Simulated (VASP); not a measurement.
# Be3B2 (P-3m1) in VASP: a series of runs

Be3B2 is run at these levels: PBE; tasks: single point.

Everything below comes from runs of VASP 6.6.1. Logs are shortened: lines on timing, memory, paths and dates and some standing lists are left out, and cuts for length are marked.

### Step 1. The cell of the first run

It takes space group P-3m1 (No. 164, trigonal). Conventional cell: a = 2.959 Å, b = 2.959 Å, c = 4.604 Å, α = 90.00°, β = 90.00°, γ = 120.00°. Within 2.7 Å of Be (site symmetry -3m) lie 6 B at 2.05 Å and 6 Be at 2.36 Å. Within 2.4 Å of Be (site symmetry 3m) lie 4 B at 1.78 to 1.84 Å and 6 Be at 2.17 to 2.36 Å. Within 2.4 Å of B (site symmetry 3m) lie 7 Be at 1.78 to 2.05 Å.

### Step 2. Single point, PBE

INCAR

```
SYSTEM = Be3B2
ALGO = Normal
EDIFF = 1E-6
ENCUT = 600
GGA = PE
GGA_COMPAT = .False.
ISIF = 2
ISMEAR = 0
LASPH = .True.
LCHARG = .False.
LREAL = .False.
LWAVE = .False.
NBANDS = 14
NELM = 120
PREC = Accurate
SIGMA = 0.1
```

KPOINTS

```
k-points
0
Gamma
  6 6 4
  0 0 0
```

POSCAR

```
Be3B2
1.0
    2.9589095026      0.0000000000      0.0000000000
   -1.4794547513      2.5624907967      0.0000000000
    0.0000000000      0.0000000000      4.6035825510
Be B
3 2
Direct
    0.0000000000      0.0000000000      0.0000000000
    0.3333333333      0.6666666667      0.6450000000
    0.6666666667      0.3333333333      0.3550000000
    0.3333333333      0.6666666667      0.2450000000
    0.6666666667      0.3333333333      0.7550000000
```

Potentials or basis: VASP PAW PBE potentials, release 64 (Be, B).

The run is started by

```bash
> cat potpaw_PBE.64/Be/POTCAR potpaw_PBE.64/B/POTCAR > POTCAR
> mpirun -np 1 vasp_std > vasp.out
```

OUTCAR:

```text
SYSTEM = Be3B2
   EDIFF = 1E-6
   ENCUT = 600
   GGA = PE
   ISIF = 2
   ISMEAR = 0
   LASPH = .True.
   LREAL = .False.
   NELM = 120
   PREC = Accurate

 ion  position               nearest neighbor table
   1  0.000  0.000  0.000-   4 2.05   5 2.05   4 2.05   5 2.05   5 2.05   4 2.05   2 2.36   3 2.36
                             2 2.36   3 2.36   2 2.36   3 2.36
   2  0.333  0.667  0.645-   5 1.78   5 1.78   5 1.78   4 1.84   3 2.17   3 2.17   3 2.17   1 2.36
                             1 2.36   1 2.36
   3  0.667  0.333  0.355-   4 1.78   4 1.78   4 1.78   5 1.84   2 2.17   2 2.17   2 2.17   1 2.36
                             1 2.36   1 2.36
   4  0.333  0.667  0.245-   3 1.78   3 1.78   3 1.78   2 1.84   1 2.05   1 2.05   1 2.05
   5  0.667  0.333  0.755-   2 1.78   2 1.78   2 1.78   3 1.84   1 2.05   1 2.05   1 2.05

  LATTYP: Found a hexagonal cell.
 ALAT       =     2.9589095026
 C/A-ratio  =     1.5558375635

  Lattice vectors:

 A1 = (   2.9589095026,   0.0000000000,   0.0000000000)
 A2 = (  -1.4794547513,   2.5624907967,   0.0000000000)
 A3 = (   0.0000000000,   0.0000000000,   4.6035825510)

Analysis of symmetry for initial positions (statically):
=====================================================================
 Subroutine PRICEL returns:
 Original cell was already a primitive cell.

 Routine SETGRP: Setting up the symmetry group for a
 hexagonal supercell.

 Subroutine GETGRP returns: Found 12 space group operations
 (whereof 12 operations were pure point group operations)
 out of a pool of 24 trial point group operations.

The static configuration has the point symmetry D_3d.

Analysis of symmetry for dynamics (positions and initial velocities):
=====================================================================
 Subroutine PRICEL returns:
 Original cell was already a primitive cell.

 Routine SETGRP: Setting up the symmetry group for a
 hexagonal supercell.

 Subroutine GETGRP returns: Found 12 space group operations
 (whereof 12 operations were pure point group operations)
 out of a pool of 24 trial point group operations.

The dynamic configuration has the point symmetry D_3d.

 Subroutine INISYM returns: Found 12 space group operations
 (whereof 12 operations are pure point group operations),
 and found     1 'primitive' translations

----------------------------------------------------------------------------------------

                                     Primitive cell

  volume of cell :      34.9052
[... 108 lines left out ...]
   EFERMI =   0.00;   METHOD = LEGACY
   ISMEAR =     0;   SIGMA  =   0.10  broadening in eV -4-tet -1-fermi 0-gaus
   EFERMI_NEDOS =   21; number of points for ismear=-14 and -15
   IALGO  =     38    algorithm
   IMIX   =      4    mixing-type and parameters
     AMIX     =   0.40;   BMIX     =  1.00
     AMIX_MAG =   1.60;   BMIX_MAG =  1.00
  volume/ion in A,a.u.               =       6.98        47.11
  Fermi-wavevector in a.u.,A,eV,Ry     =   1.146846  2.167226 17.895154  1.315257
  Thomas-Fermi vector in A             =   2.283529
   LORBIT       =      0    0 simple, 1 ext, 2 COOP (PROOUT), +10 PAW based schemes
   GGA     = PE    functional components
   LHFCALC =     F    Hartree Fock is set to
   AEXX    =    0.0000 exact exchange contribution
   IVDW    =     0    specifies the selected vdW correction
   LEPSILON=     F    determine dielectric tensor
   LRPA    =     F    only Hartree local field effects (RPA)
 non-spin polarized calculation
 Gauss-broadening in eV      SIGMA  =   0.10
  energy-cutoff  :      600.00
  volume of cell :       34.91
 maximum number of plane-waves:      1180
   NGX = 11   NGY = 11   NGZ = 19

 number of electron      12.0000000 magnetization

 Free energy of the ion-electron system (eV)
  ---------------------------------------------------
  ext. energy  EPLUGINS =         0.00000000
  ---------------------------------------------------
  free energy    TOTEN  =       -21.23579782 eV

  energy without entropy =      -21.22300904  energy(sigma->0) =      -21.22940343

 E-fermi :   6.6272     XC(G=0): -11.3758

 val. band max:        6.6242414579   @ k =   0.3333   0.1667   0.2500
 cond. band min:       6.6343832809   @ k =   0.1667   0.0000   0.5000
 fundamental gap:      0.0101418229
 Fermi energy:         6.6271831782

 k-point     1 :       0.0000    0.0000    0.0000
  band No.  band energies     occupation
      1      -6.1694      2.00000
      2      -1.3307      2.00000
      3      -0.5582      2.00000
      4       7.6339      0.00000
      5       7.6339      0.00000
      6       9.8276      0.00000
      7       9.8276      0.00000
      8      11.0770      0.00000
      9      13.4173      0.00000
     10      13.4173      0.00000
     11      17.2492      0.00000
     12      17.2492      0.00000
     13      17.2555      0.00000
     14      17.4800      0.00000
[... 377 lines left out ...]
      1      -0.5039      2.00000
      2      -0.5039      2.00000
      3       0.8202      2.00000
      4       1.3279      2.00000
      5       1.3279      2.00000
      6       2.0635      2.00000
      7       8.6433      0.00000
      8       8.6433      0.00000
      9      14.0244      0.00000
     10      15.7145      0.00000
     11      15.7145      0.00000
     12      16.5936      0.00000
     13      19.0819      0.00000
     14      20.6783      0.00000

------------------------ aborting loop because EDIFF is reached ----------------------------------------

  FORCE on cell =-STRESS in cart. coord.  units (eV):
  Direction    XX          YY          ZZ          XY          YZ          ZX
  --------------------------------------------------------------------------------------
  -------------------------------------------------------------------------------------
  Total        9.8694574      9.8694574      1.2133019     -0.0000000      0.0000000      0.0000000
  in kB      453.0164016    453.0164016     55.6915806     -0.0000000      0.0000000      0.0000000
  external PRESSURE =     320.5747946 kB  Pullay stress =       0.0000000 kB

 VOLUME and BASIS-vectors are now :
 -----------------------------------------------------------------------------
  energy-cutoff  :      600.00
  volume of cell :       34.91
      direct lattice vectors                 reciprocal lattice vectors
     2.958909503  0.000000000  0.000000000     0.337962347  0.195122652  0.000000000
    -1.479454751  2.562490797  0.000000000     0.000000000  0.390245304  0.000000000
     0.000000000  0.000000000  4.603582551     0.000000000  0.000000000  0.217222128

 POSITION                                       TOTAL-FORCE (eV/Angst)
 -----------------------------------------------------------------------------------
      0.00000      0.00000      0.00000        -0.000000      0.000000      0.000000
     -0.00000      1.70833      2.96931        -0.000000      0.000000      0.316489
      1.47945      0.85416      1.63427         0.000000      0.000000     -0.316489
     -0.00000      1.70833      1.12788         0.000000     -0.000000     -1.702208
      1.47945      0.85416      3.47570        -0.000000      0.000000      1.702208
 -----------------------------------------------------------------------------------
    total drift:                               -0.000000      0.000000     -0.000000

  FREE ENERGIE OF THE ION-ELECTRON SYSTEM (eV)
  ---------------------------------------------------
  free  energy   TOTEN  =       -21.2357978193 eV

  energy  without entropy=      -21.2230090400  energy(sigma->0) =      -21.22940343
```

stdout:

```text
POSCAR found type information on POSCAR BeB
 POSCAR found :  2 types and       5 ions
 scaLAPACK will be used
 LDA part: xc-table for (Slater+PW92), standard interpolation
 POSCAR, INCAR and KPOINTS ok, starting setup
 FFT: planning ... GRIDC
 FFT: planning ... GRID_SOFT
 FFT: planning ... GRID
 WAVECAR not read
 entering main loop
```

It took 12 s on 1 thread of AMD EPYC 7R13, shared host; peak memory 0.15 GiB.

What came out:

* Free energy: -21.2358 eV
* Pressure: 32.1 GPa
* Largest force: 1.702 eV/Å
* Band gap on the k mesh: zero (bands 6 and 7 overlap by 3.83 eV)

Forces in eV/Å, atoms in the order of the input:
```
Be   0.000  0.000  0.000
Be   0.000  0.000  0.316
Be   0.000  0.000 -0.316
B    0.000  0.000 -1.702
B    0.000  0.000  1.702
```

Caveat: the k points lie up to 0.41 Å⁻¹ apart, too coarse for converged energies and pressures of a metal; forces of over 1 eV/Å act on the atoms, so gaps and moduli don't describe the material at rest.

### Step 3. Single point, PBE

This run uses another cell than the first one, of 7.43 Å³/atom.

INCAR

```
SYSTEM = Be3B2
PREC = Accurate ; ENCUT = 600
EDIFF = 1E-6 ; ISMEAR = 0
SIGMA = 0.1 ; LREAL = .FALSE.
LASPH = .TRUE. ; NELM = 120
ALGO = Normal ; ISIF = 2
LWAVE = .FALSE. ; LCHARG = .FALSE.
GGA = PE ; NBANDS = 14
GGA_COMPAT = .FALSE.
```

KPOINTS

```
Automatic mesh
0
G
  12 12 10
  0 0 0
```

POSCAR

```
Be3B2
1.0
    3.2476095868      0.0000000000      0.0000000000
   -1.6238047934      2.8125124037      0.0000000000
    0.0000000000      0.0000000000      4.0667485918
Be B
3 2
Direct
    0.0000000000      0.0000000000      0.0000000000
    0.3333333333      0.6666666667      0.6524814734
    0.6666666667      0.3333333333      0.3475185266
    0.3333333333      0.6666666667      0.1764506370
    0.6666666667      0.3333333333      0.8235493630
```

Potentials or basis: VASP PAW PBE potentials, release 64 (Be, B).

The run is started by

```bash
> cat potpaw_PBE.64/Be/POTCAR potpaw_PBE.64/B/POTCAR > POTCAR
> mpirun -np 1 vasp_std > vasp.out
```

OUTCAR:

```text
SYSTEM = Be3B2
   PREC = Accurate
   ENCUT = 600
   EDIFF = 1E-6
   ISMEAR = 0
   LREAL = .FALSE.
   LASPH = .TRUE.
   NELM = 120
   ISIF = 2
   GGA = PE

 ion  position               nearest neighbor table
   1  0.000  0.000  0.000-   4 2.01   5 2.01   4 2.01   5 2.01   5 2.01   4 2.01   2 2.35   3 2.35
                             2 2.35   3 2.35   2 2.35   3 2.35
   2  0.333  0.667  0.652-   4 1.94   5 2.00   5 2.00   5 2.00   4 2.13   3 2.25   3 2.25   3 2.25
                             1 2.35   1 2.35   1 2.35
   3  0.667  0.333  0.348-   5 1.94   4 2.00   4 2.00   4 2.00   5 2.13   2 2.25   2 2.25   2 2.25
                             1 2.35   1 2.35   1 2.35
   4  0.333  0.667  0.176-   2 1.94   3 2.00   3 2.00   3 2.00   1 2.01   1 2.01   1 2.01   2 2.13

   5  0.667  0.333  0.824-   3 1.94   2 2.00   2 2.00   2 2.00   1 2.01   1 2.01   1 2.01   3 2.13

  LATTYP: Found a hexagonal cell.
 ALAT       =     3.2476095868
 C/A-ratio  =     1.2522282876

  Lattice vectors:

 A1 = (   3.2476095868,   0.0000000000,   0.0000000000)
 A2 = (  -1.6238047934,   2.8125124037,   0.0000000000)
 A3 = (   0.0000000000,   0.0000000000,   4.0667485918)

Analysis of symmetry for initial positions (statically):
=====================================================================
 Subroutine PRICEL returns:
 Original cell was already a primitive cell.

 Routine SETGRP: Setting up the symmetry group for a
 hexagonal supercell.

 Subroutine GETGRP returns: Found 12 space group operations
 (whereof 12 operations were pure point group operations)
 out of a pool of 24 trial point group operations.

The static configuration has the point symmetry D_3d.

Analysis of symmetry for dynamics (positions and initial velocities):
=====================================================================
 Subroutine PRICEL returns:
 Original cell was already a primitive cell.

 Routine SETGRP: Setting up the symmetry group for a
 hexagonal supercell.

 Subroutine GETGRP returns: Found 12 space group operations
 (whereof 12 operations were pure point group operations)
 out of a pool of 24 trial point group operations.

[... 144 lines left out ...]

 number of electron      12.0000000 magnetization

 Free energy of the ion-electron system (eV)
  ---------------------------------------------------
  ext. energy  EPLUGINS =         0.00000000
  ---------------------------------------------------
  free energy    TOTEN  =       -22.97534203 eV

  energy without entropy =      -22.96996209  energy(sigma->0) =      -22.97265206

 E-fermi :   7.6954     XC(G=0): -11.1583

 val. band max:        7.6804599473   @ k =   0.3333   0.0833   0.0000
 cond. band min:       7.6961292646   @ k =   0.4167   0.1667   0.0000
 fundamental gap:      0.0156693172
 Fermi energy:         7.6954047420

 k-point     1 :       0.0000    0.0000    0.0000
  band No.  band energies     occupation
      1      -6.6614      2.00000
      2       0.5194      2.00000
      3       0.7050      2.00000
      4       5.5561      2.00000
      5       5.5561      2.00000
      6       7.4896      1.99640
      7       7.4896      1.99640
      8      10.9051      0.00000
      9      12.8423      0.00000
     10      12.8423      0.00000
     11      13.5171      0.00000
     12      15.4077      0.00000
     13      15.4077      0.00000
     14      15.9658      0.00000
[... 377 lines left out ...]
      1      -6.2224      2.00000
      2      -0.2859      2.00000
      3       2.2047      2.00000
      4       3.1229      2.00000
      5       4.1357      2.00000
      6       7.9742      0.00008
      7       8.9129      0.00000
      8      10.6512      0.00000
      9      11.1207      0.00000
     10      12.7177      0.00000
     11      13.9515      0.00000
     12      14.7686      0.00000
     13      15.4433      0.00000
     14      17.2710      0.00000

 [... further k-points ...]

------------------------ aborting loop because EDIFF is reached ----------------------------------------

  FORCE on cell =-STRESS in cart. coord.  units (eV):
  Direction    XX          YY          ZZ          XY          YZ          ZX
  --------------------------------------------------------------------------------------
  -------------------------------------------------------------------------------------
  Total        0.0348585      0.0348585      0.0302742      0.0000000      0.0000000      0.0000000
  in kB        1.5035347      1.5035347      1.3058037      0.0000000      0.0000000      0.0000000
  external PRESSURE =       1.4376244 kB  Pullay stress =       0.0000000 kB

 VOLUME and BASIS-vectors are now :
 -----------------------------------------------------------------------------
  energy-cutoff  :      600.00
  volume of cell :       37.15
      direct lattice vectors                 reciprocal lattice vectors
     3.247609587  0.000000000  0.000000000     0.307918786  0.177776994  0.000000000
    -1.623804793  2.812512404  0.000000000     0.000000000  0.355553987  0.000000000
     0.000000000  0.000000000  4.066748592     0.000000000  0.000000000  0.245896686

 POSITION                                       TOTAL-FORCE (eV/Angst)
 -----------------------------------------------------------------------------------
      0.00000      0.00000      0.00000        -0.000000      0.000000      0.000000
     -0.00000      1.87501      2.65348        -0.000000     -0.000000     -0.000874
      1.62380      0.93750      1.41327        -0.000000      0.000000      0.000874
     -0.00000      1.87501      0.71758         0.000000      0.000000     -0.007814
      1.62380      0.93750      3.34917        -0.000000     -0.000000      0.007814
 -----------------------------------------------------------------------------------
    total drift:                                0.000000     -0.000000      0.000000

  FREE ENERGIE OF THE ION-ELECTRON SYSTEM (eV)
  ---------------------------------------------------
  free  energy   TOTEN  =       -22.9753420278 eV

  energy  without entropy=      -22.9699620899  energy(sigma->0) =      -22.97265206
```

Run time: 66 s. Hardware: 1 thread of AMD EPYC 7R13, shared host; peak memory 0.22 GiB.

Results:

```
Free energy            : -22.9753 eV
Pressure               : 0.1 GPa
Largest force          : 0.008 eV/Å
Band gap on the k mesh : zero (bands 6 and 7 overlap by 1.71 eV)
```

Forces in eV/Å, atoms in the order of the input:
```
Be   0.000  0.000  0.000
Be   0.000  0.000 -0.001
Be   0.000  0.000  0.001
B    0.000  0.000 -0.008
B    0.000  0.000  0.008
```
